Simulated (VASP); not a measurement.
A run of VASP 6.6.1:

File INCAR:

```
PREC = Accurate
ENCUT = 500
EDIFF = 1E-6
ISMEAR = 0
SIGMA = 0.01
LREAL = False
LASPH = True
NELM = 120
ALGO = Normal
ISIF = 2
LWAVE = False
LCHARG = False
GGA = PE
NBANDS = 11
GGA_COMPAT = False
```

Contents of KPOINTS:

```
regular mesh
0
Gamma
  12 12 12
```

The input POSCAR:

```
Si
1.0
    0.0000000000      2.7423878873      2.7423878873
    2.7423878873      0.0000000000      2.7423878873
    2.7423878873      2.7423878873      0.0000000000
Si
2
Direct
    0.0000000000      0.0000000000      0.0000000000
    0.2500000000      0.2500000000      0.2500000000
```

Potentials or basis: VASP PAW PBE potentials, release 64 (Si).

Command:

```bash
$ cat potpaw_PBE.64/Si/POTCAR > POTCAR
$ mpirun -np 1 vasp_std > vasp.out
```

Hardware: 1 thread of Intel Xeon 8259CL, with other jobs on the host.

Question: How long does it take, and how much memory?

Answer: It took 39 s on 1 thread of Intel Xeon 8259CL (shared host), peak memory 0.16 GiB. Counts: scf iterations 11, k points 72.
